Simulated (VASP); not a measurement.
CoSi2:

```
CELL_PARAMETERS angstrom
2.67256 0.00000 0.00000
0.00000 2.67256 0.00000
0.00000 0.00000 5.08117
ATOMIC_POSITIONS crystal
Co 0.00000 0.00000 0.00000
Si 0.50000 0.50000 0.27240
Si 0.50000 0.50000 0.72760
```

```yaml
Program: VASP 6.6.1
Task: relaxation of cell and atoms
Functional: PBE
Potentials_or_basis: VASP PAW PBE potentials, release 64 (Co, Si)
Cutoff: 600 eV
k_mesh: 8 × 8 × 4
Occupations: gaussian, width 0.1 eV
Spin: collinear spin, ferromagnetic start
Starting_moments: "[0.32, 0.0, 0.0] μB"
```

At the start: pressure 8.5 GPa; volume 12.10 Å³/atom.

Where does the relaxation end?

Over 6 steps the energy falls by 11.1 meV/atom and the volume is 12.69 Å³/atom (+4.9 %); space group P4/mmm (No. 123, to 0.1 Å) before and after; moment 0.00 μB per cell.

The path:
| step | energy change (eV) | largest force (eV/Å) | pressure (GPa) | volume (Å³) |
| --- | --- | --- | --- | --- |
| 1 | 0.0000 | 0.2548 | 8.45 | 36.29 |
| 2 | 0.0237 | 0.5404 | -7.56 | 39.75 |
| 3 | -0.0284 | 0.1505 | 0.65 | 37.67 |
| 4 | -0.0286 | 0.1788 | 0.07 | 37.80 |
| 5 | -0.0323 | 0.0794 | -0.13 | 37.94 |
| 6 | -0.0334 | 0.0216 | -0.27 | 38.07 |

Final structure:
```xyz
3
Lattice="2.7307 0.0000 0.0000 0.0000 2.7307 0.0000 0.0000 0.0000 5.1049" Properties=species:S:1:pos:R:3 pbc="T T T"
Co    2.7307    0.0000    0.0000
Si    1.3654    1.3654    1.3819
Si    1.3654    1.3654    3.7230
```

Caveat: the relaxation stopped at a loose force limit of 0.05 eV/Å, so its end isn't a converged minimum.

Time and hardware: the PBE cell relaxation behind this (3 atoms in its input) took 5.7 min (wall time) on one MPI rank of virtual AMD Turin. Command: `mpirun -np 1 vasp_std > vasp.out`. The host was shared with other jobs, which can slow a run.
